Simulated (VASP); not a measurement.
# ZrS2 in VASP: notebook

Runs on ZrS2. Level: r2SCAN. Tasks: single point, relaxation of cell and atoms.

Everything below comes from runs of VASP 6.6.1. Logs are shortened: lines on timing, memory, paths and dates and some standing lists are left out, and cuts for length are marked.

### 1 The cell of the first run

The typed cell holds 3 atoms: a = 3.728 Å, b = 3.695 Å, c = 6.087 Å, α = 90.00°, β = 90.00°, γ = 120.31°.

### 2 Single point, r2SCAN

Input file POSCAR:

```
ZrS2
1.0
    3.7279135105     -0.0005740238      0.0000000000
   -1.8644477220      3.1904788339      0.0000000000
    0.0000000000      0.0000000000      6.0866800595
Zr S
1 2
Direct
    0.0000000000      0.0000000000      0.0000000000
    0.6659103852      0.3317346939      0.7650997166
    0.3340896148      0.6682653061      0.2349002834
```

Input file INCAR.step1:

```
  PREC = Accurate
  ENCUT = 550
  ISMEAR = 0
  SIGMA = 0.02
  LREAL = F
  LASPH = T
  NELM = 120
  NBANDS = 19
  GGA = PE
  ALGO = Normal
  EDIFF = 1E-5
  LWAVE = T
  LCHARG = F
  GGA_COMPAT = F
```

Input file INCAR.step2:

```
  PREC = Accurate
  ENCUT = 550
  EDIFF = 1E-6
  ISMEAR = 0
  SIGMA = 0.02
  LREAL = F
  LASPH = T
  NELM = 120
  ALGO = Normal
  ISIF = 2
  LWAVE = F
  LCHARG = F
  METAGGA = R2SCAN
  LMIXTAU = T
  NBANDS = 19
  ISTART = 1
  GGA_COMPAT = F
```

Input file KPOINTS:

```
regular mesh
0
Gamma
  12 12 6
```

Potentials or basis: VASP PAW PBE potentials, release 64 (Zr_sv, S).

Run with:

```
cat potpaw_PBE.64/Zr_sv/POTCAR potpaw_PBE.64/S/POTCAR > POTCAR
cp INCAR.step1 INCAR
mpirun -np 1 vasp_std > vasp.out
cp INCAR.step2 INCAR
mpirun -np 1 vasp_std > vasp.out
```

OUTCAR:

```text
PREC = Accurate
   ENCUT = 550
   EDIFF = 1E-6
   ISMEAR = 0
   LREAL = F
   LASPH = T
   NELM = 120
   ISIF = 2
   METAGGA = R2SCAN
   ISTART = 1

 ion  position               nearest neighbor table
   1  0.000  0.000  0.000-   3 2.57   2 2.57   2 2.58   3 2.58   2 2.58   3 2.58
   2  0.666  0.332  0.765-   1 2.57   1 2.58   1 2.58
   3  0.334  0.668  0.235-   1 2.57   1 2.58   1 2.58

  Warning from LATTYP: Monoclinic adjustment (A1->A3, A2->A1, A3->A2)!
  Warning from LATTYP: Got some problem with cell dimensions!
  Tried to take original basis but could not verify dimensions!
  LATTYP: Found a simple monoclinic cell.
 ALAT       =     3.6943196183
 B/A-ratio  =     1.6475780897
 C/A-ratio  =     1.0002682472
 COS(beta)  =    -0.4910018255

  Lattice vectors:

 A1 = (   1.8634657885,   3.1899048101,   0.0000000000)
 A2 = (   0.0000000000,   0.0000000000,   6.0866800595)
 A3 = (   1.8644477220,  -3.1904788339,   0.0000000000)

Analysis of symmetry for initial positions (statically):
=====================================================================
 Subroutine PRICEL returns:
 Original cell was already a primitive cell.

 Routine SETGRP: Setting up the symmetry group for a
 simple monoclinic supercell.

 Subroutine GETGRP returns: Found  2 space group operations
 (whereof  2 operations were pure point group operations)
 out of a pool of  4 trial point group operations.

The static configuration has the point symmetry S_2 .

Analysis of symmetry for dynamics (positions and initial velocities):
=====================================================================
 Subroutine PRICEL returns:
 Original cell was already a primitive cell.

 Routine SETGRP: Setting up the symmetry group for a
 simple monoclinic supercell.

 Subroutine GETGRP returns: Found  2 space group operations
 (whereof  2 operations were pure point group operations)
 out of a pool of  4 trial point group operations.

The dynamic configuration has the point symmetry S_2 .

 Subroutine INISYM returns: Found  2 space group operations
 (whereof  2 operations are pure point group operations),
 and found     1 'primitive' translations

----------------------------------------------------------------------------------------

                                     Primitive cell

  volume of cell :      72.3874

  direct lattice vectors                    reciprocal lattice vectors
     3.727913511 -0.000574024  0.000000000     0.268270706  0.156771674  0.000000000
    -1.864447722  3.190478834  0.000000000     0.000048267  0.313460782  0.000000000
     0.000000000  0.000000000  6.086680059     0.000000000  0.000000000  0.164293176

  length of vectors
     3.727913555  3.695310609  6.086680059     0.310719374  0.313460786  0.164293176

  position of ions in fractional coordinates (direct lattice)
     0.000000000  0.000000000  0.000000000
     0.665910385  0.331734694  0.765099717
     0.334089615  0.668265306  0.234900283

  ion indices of the primitive-cell ions
   primitive index   ion index
                 1           1
                 2           2
                 3           3

----------------------------------------------------------------------------------------

 KPOINTS: regular mesh

Automatic generation of k-mesh.
 Grid dimensions read from file:
 generate k-points for:   12   12    6

 Generating k-lattice:

  Cartesian coordinates                     Fractional coordinates (reciprocal lattice)
     0.022355892  0.013064306  0.000000000     0.083333333 -0.000000000  0.000000000
     0.000004022  0.026121732  0.000000000     0.000000000  0.083333333  0.000000000
     0.000000000  0.000000000  0.027382196     0.000000000  0.000000000  0.166666667

  Length of vectors
     0.025893281  0.026121732  0.027382196

  Shift w.r.t. Gamma in fractional coordinates (k-lattice)
     0.000000000  0.000000000  0.000000000

 Subroutine IBZKPT returns following result:
 ===========================================

 Found    436 irreducible k-points:

 Following reciprocal coordinates:
            Coordinates               Weight
  0.000000  0.000000  0.000000      1.000000
  0.083333  0.000000  0.000000      2.000000
  0.166667  0.000000  0.000000      2.000000
  0.250000  0.000000  0.000000      2.000000
  0.333333 -0.000000  0.000000      2.000000
  0.416667  0.000000  0.000000      2.000000
[... 16 lines left out ...]
  0.250000  0.166667  0.000000      2.000000
  0.333333  0.166667  0.000000      2.000000
 [... further k-points ...]
   k-points           NKPTS =    436   k-points in BZ     NKDIM =    436   number of bands    NBANDS=     19
   number of dos      NEDOS =    301   number of ions     NIONS =      3
   total plane-waves  NPLWV =  40320
   dimension x,y,z NGX =    30 NGY =   28 NGZ =   48
   dimension x,y,z NGXF=    60 NGYF=   56 NGZF=   96
   ions per type =               1   2
   NGX,Y,Z   is equivalent  to a cutoff of  13.38, 12.60, 13.11 a.u.
   NGXF,Y,Z  is equivalent  to a cutoff of  26.76, 25.19, 26.22 a.u.
 SYSTEM =  unknown system
   PREC   = accura    normal or accurate (medium, high low for compatibility)
   ISTART =      1    job   : 0-new  1-cont  2-samecut
   ICHARG =      0    charge: 1-file 2-atom 10-const
   ISPIN  =      1    spin polarized calculation?
   LNONCOLLINEAR =      F non collinear calculations
   LSORBIT =      F    spin-orbit coupling
   LASPH  =      T    aspherical Exc in radial PAW
   ENCUT  =  550.0 eV  40.42 Ry    6.36 a.u.   7.13  7.07 11.64*2*pi/ulx,y,z
   NELM   =    120;   NELMIN=  2; NELMDL=  0     # of ELM steps
   EDIFF  = 0.1E-05   stopping-criterion for ELM
   LREAL  =      F    real-space projection
   EDIFFG = 0.1E-04   stopping-criterion for IOM
   NSW    =      0    number of steps for IOM
   IBRION =     -1    ionic relax: 0-MD 1-quasi-New 2-CG
   NFREE  =      0    steps in history (QN), initial steepest desc. (CG)
   ISIF   =      2    stress and relaxation
   ISYM   =      2    0-nonsym 1-usesym 2-fastsym
   POTIM  = 0.5000    time-step for ionic-motion
   TEBEG  =    0.0;   TEEND  =   0.0 temperature during run
   PSTRESS=    0.0 pullay stress
   NELECT =      24.0000    total number of electrons
   NUPDOWN=      -1.0000    fix difference up-down
   EMIN   =  10.00;   EMAX   =-10.00  energy-range for DOS
   EFERMI =   0.00;   METHOD = LEGACY
   ISMEAR =     0;   SIGMA  =   0.02  broadening in eV -4-tet -1-fermi 0-gaus
   EFERMI_NEDOS =   21; number of points for ismear=-14 and -15
   IALGO  =     38    algorithm
   IMIX   =      4    mixing-type and parameters
     AMIX     =   0.40;   BMIX     =  1.00
     AMIX_MAG =   1.60;   BMIX_MAG =  1.00
  volume/ion in A,a.u.               =      24.13       162.83
  Fermi-wavevector in a.u.,A,eV,Ry     =   1.133072  2.141196 17.467872  1.283852
  Thomas-Fermi vector in A             =   2.269774
   LORBIT       =      0    0 simple, 1 ext, 2 COOP (PROOUT), +10 PAW based schemes
   METAGGA = R2SCAN    functional components
   LHFCALC =     F    Hartree Fock is set to
   AEXX    =    0.0000 exact exchange contribution
   IVDW    =     0    specifies the selected vdW correction
   LEPSILON=     F    determine dielectric tensor
   LRPA    =     F    only Hartree local field effects (RPA)
 non-spin polarized calculation
 Gauss-broadening in eV      SIGMA  =   0.02
  energy-cutoff  :      550.00
  volume of cell :       72.39
 maximum number of plane-waves:      2148
 NGX is ok and might be reduce to    30
   NGX = 15   NGY = 15   NGZ = 23

 number of electron      24.0000001 magnetization

 Free energy of the ion-electron system (eV)
  ---------------------------------------------------
  ext. energy  EPLUGINS =         0.00000000
  ---------------------------------------------------
  free energy    TOTEN  =       -44.15918346 eV

  energy without entropy =      -44.15918346  energy(sigma->0) =      -44.15918346

 E-fermi :   3.9667     XC(G=0):  -9.7564

 val. band max:        3.7252555168   @ k =   0.0833   0.0833   0.0000
 cond. band min:       5.1083576506   @ k =   0.5000   0.5000   0.5000
 fundamental gap:      1.3831021339
 Fermi energy:         3.9666897577

 k-point     1 :       0.0000    0.0000    0.0000
  band No.  band energies     occupation
      1     -46.9307      2.00000
      2     -24.2778      2.00000
      3     -24.1304      2.00000
      4     -24.1272      2.00000
      5      -9.3404      2.00000
      6      -7.9154      2.00000
[... 11 lines left out ...]
     18      10.2134      0.00000
     19      10.2437      0.00000

 k-point     2 :       0.0833    0.0000    0.0000
  band No.  band energies     occupation
      1     -46.9295      2.00000
      2     -24.2742      2.00000
      3     -24.1465      2.00000
      4     -24.1315      2.00000
      5      -9.2694      2.00000
      6      -7.9351      2.00000
[... 11 lines left out ...]
     18      10.5148      0.00000
     19      10.7854      0.00000

 k-point     3 :       0.1667    0.0000    0.0000
  band No.  band energies     occupation
      1     -46.9264      2.00000
      2     -24.2642      2.00000
      3     -24.1919      2.00000
      4     -24.1410      2.00000
      5      -9.0709      2.00000
      6      -7.9877      2.00000
[... 11 lines left out ...]
     18      11.2357      0.00000
     19      11.7734      0.00000

 k-point     4 :       0.2500    0.0000    0.0000
  band No.  band energies     occupation
      1     -46.9221      2.00000
      2     -24.2572      2.00000
      3     -24.2466      2.00000
      4     -24.1540      2.00000
      5      -8.7921      2.00000
      6      -8.0511      2.00000
[... 407 lines left out ...]
     18      12.5301      0.00000
     19      13.1950      0.00000

 k-point    23 :       0.2500    0.1667    0.0000
  band No.  band energies     occupation
      1     -46.9159      2.00000
      2     -24.3161      2.00000
      3     -24.2323      2.00000
      4     -24.1942      2.00000
      5      -8.3774      2.00000
      6      -8.1240      2.00000
[... 11 lines left out ...]
     18      12.3456      0.00000
     19      13.2057      0.00000

 k-point    24 :       0.3333    0.1667    0.0000
  band No.  band energies     occupation
      1     -46.9132      2.00000
      2     -24.3441      2.00000
      3     -24.2249      2.00000
      4     -24.2102      2.00000
      5      -8.2736      2.00000
      6      -8.0565      2.00000
[... 11 lines left out ...]
     18      12.1754      0.00000
     19      12.6737      0.00000

 [... further k-points ...]

------------------------ aborting loop because EDIFF is reached ----------------------------------------

  FORCE on cell =-STRESS in cart. coord.  units (eV):
  Direction    XX          YY          ZZ          XY          YZ          ZX
  --------------------------------------------------------------------------------------
  -------------------------------------------------------------------------------------
  Total       -0.5882211     -0.0179504     -0.0003536      0.0073606      0.0095389      0.0005058
  in kB      -13.0193142     -0.3973017     -0.0078265      0.1629151      0.2111274      0.0111954
  external PRESSURE =      -4.4748141 kB  Pullay stress =       0.0000000 kB

 VOLUME and BASIS-vectors are now :
 -----------------------------------------------------------------------------
  energy-cutoff  :      550.00
  volume of cell :       72.39
      direct lattice vectors                 reciprocal lattice vectors
     3.727913511 -0.000574024  0.000000000     0.268270706  0.156771674  0.000000000
    -1.864447722  3.190478834  0.000000000     0.000048267  0.313460782  0.000000000
     0.000000000  0.000000000  6.086680059     0.000000000  0.000000000  0.164293176

 POSITION                                       TOTAL-FORCE (eV/Angst)
 -----------------------------------------------------------------------------------
      0.00000      0.00000      0.00000        -0.000000      0.000000      0.000000
      1.86395      1.05801      4.65692        -0.000266     -0.000830     -0.002398
     -0.00049      2.13189      1.42976         0.000266      0.000830      0.002398
 -----------------------------------------------------------------------------------
    total drift:                                0.000000     -0.000000      0.000000

  FREE ENERGIE OF THE ION-ELECTRON SYSTEM (eV)
  ---------------------------------------------------
  free  energy   TOTEN  =       -44.1591834571 eV

  energy  without entropy=      -44.1591834571  energy(sigma->0) =      -44.15918346
```

Run time: 44 min. Hardware: 1 thread of Oxide Virtual Turin-like, shared host; peak memory 0.63 GiB.

What came out:

```yaml
Free_energy: -44.1592 eV
Pressure: -0.4 GPa
Band_gap_on_the_k_mesh: 1.38 eV (least direct gap 1.93 eV)
```

Forces in eV/Å, atoms in the order of the input:
```
Zr   0.000  0.000  0.000
S    0.000 -0.001 -0.002
S    0.000  0.001  0.002
```

Caveat: the PAW data sets were made with another functional, which shifts forces and pressure a little. A k mesh can miss the band edges.

### 3 Relaxation of cell and atoms, r2SCAN, target pressure 5 GPa, at which the enthalpy is minimised

This run uses another cell than the first one, of 20.55 Å³/atom.

Input file POSCAR:

```
ZrS2
1.0
    3.5621296443      0.0000000000      0.0000000000
   -1.7810648221      3.0848947635      0.0000000000
    0.0000000000      0.0000000000      5.6090902677
Zr S
1 2
Direct
    0.0000000000      0.0000000000      0.0000000000
    0.6666666667      0.3333333333      0.7495309983
    0.3333333333      0.6666666667      0.2504690017
```

Input file INCAR.step1:

```
PREC     = Accurate       # precision mode
ENCUT    = 550            # plane-wave cutoff, eV
ISMEAR   = 0              # smearing method
SIGMA    = 0.02           # smearing width, eV
LREAL    = F              # projectors in reciprocal space
LASPH    = T              # aspherical terms in the spheres
NELM     = 120            # most SCF steps
GGA      = PE             # functional
ALGO     = Normal         # electronic algorithm
EDIFF    = 1E-5           # SCF threshold, eV
LWAVE    = T              # write WAVECAR
LCHARG   = F              # write CHGCAR
GGA_COMPAT= F            
IBRION   = 2              # ionic algorithm
ISIF     = 3              # what is computed and relaxed
EDIFFG   = -0.005         # ionic threshold
NELMIN   = 4            
NSW      = 100            # ionic steps
```

Input file INCAR.step2:

```
PREC     = Accurate       # precision mode
ENCUT    = 550            # plane-wave cutoff, eV
EDIFF    = 1E-7           # SCF threshold, eV
ISMEAR   = 0              # smearing method
SIGMA    = 0.02           # smearing width, eV
LREAL    = F              # projectors in reciprocal space
LASPH    = T              # aspherical terms in the spheres
NELM     = 120            # most SCF steps
ALGO     = Normal         # electronic algorithm
ISIF     = 3              # what is computed and relaxed
LWAVE    = F              # write WAVECAR
LCHARG   = F              # write CHGCAR
METAGGA  = R2SCAN         # meta-GGA
LMIXTAU  = T            
IBRION   = 2              # ionic algorithm
NSW      = 70             # ionic steps
EDIFFG   = -0.008         # ionic threshold
PSTRESS  = 50.0         
ISTART   = 1            
GGA_COMPAT= F            
NELMIN   = 4
```

Input file KPOINTS:

```
Automatic mesh
0
Gamma
  12 12 6
```

Potentials or basis: VASP PAW PBE potentials, release 64 (Zr_sv, S).

Run with:

```
cat potpaw_PBE.64/Zr_sv/POTCAR potpaw_PBE.64/S/POTCAR > POTCAR
cp INCAR.step1 INCAR
mpirun -np 1 vasp_std > vasp.out
cp INCAR.step2 INCAR
mpirun -np 1 vasp_std > vasp.out
```

Wall time 2 h (1 thread of Oxide Virtual Turin-like, shared host); peak memory 0.26 GiB.

Results (log left out):

```yaml
Free_energy: -44.0527 eV
Relaxed_volume: 20.96 Å³/atom
Relaxed_cell: a = 3.616 Å, b = 3.616 Å, c = 5.553 Å, α = 90.00°, β = 90.00°, γ = 120.00°
Space_group_after_relaxing_to_0.1_Å: P-3m1 (No. 164)
Energy_change_on_relaxing_the_run_minimises_the_enthalpy: -43.7 meV/atom
Ionic_steps: 10
Pressure_after_relaxing: 5.0 GPa
Band_gap_on_the_k_mesh: 0.78 eV (least direct gap 1.56 eV)
```

Step by step:
```tsv
step	energy change (eV)	largest force (eV/Å)	pressure (GPa)	volume (Å³)
1	0.0000	1.0588	11.93	61.64
2	-0.1197	1.0786	-5.06	69.91
3	-0.1728	0.1501	4.43	64.60
4	-0.1703	0.1725	4.61	64.51
5	-0.1639	0.1449	4.70	64.18
6	-0.1398	0.0574	5.03	63.18
7	-0.1275	0.0172	5.19	62.77
8	-0.1291	0.0222	5.17	62.82
9	-0.1373	0.0683	4.46	63.10
10	-0.1312	0.0007	5.00	62.89
```

Final structure:
```
CELL_PARAMETERS angstrom
3.61627 0.00000 0.00000
-1.80813 3.13178 0.00000
0.00000 0.00000 5.55262
ATOMIC_POSITIONS crystal
Zr 0.00000 0.00000 0.00000
S 0.66667 0.33333 0.73888
S 0.33333 0.66667 0.26112
```

Levels at points of the mesh, in eV from the valence-band top:
```csv
k point,band 10,band 11,band 12,band 13,band 14,band 15
"(0.00, 0.00, 0.00)",-0.43,-0.43,0.00,1.56,1.56,2.35
"(0.50, 0.00, 0.00)",-2.96,-2.52,-1.80,0.96,3.45,3.82
"(0.00, 0.00, 0.50)",-2.50,-0.71,-0.71,1.49,1.49,2.78
"(0.50, 0.00, 0.50)",-2.76,-1.27,-0.95,0.78,3.42,3.81
```

Caveat: the cell is relaxed towards a set pressure, so the run minimises the enthalpy, not the energy; semilocal functionals underestimate gaps, and a narrow one can read as zero; the PAW data sets were made with another functional, which shifts forces and pressure a little.
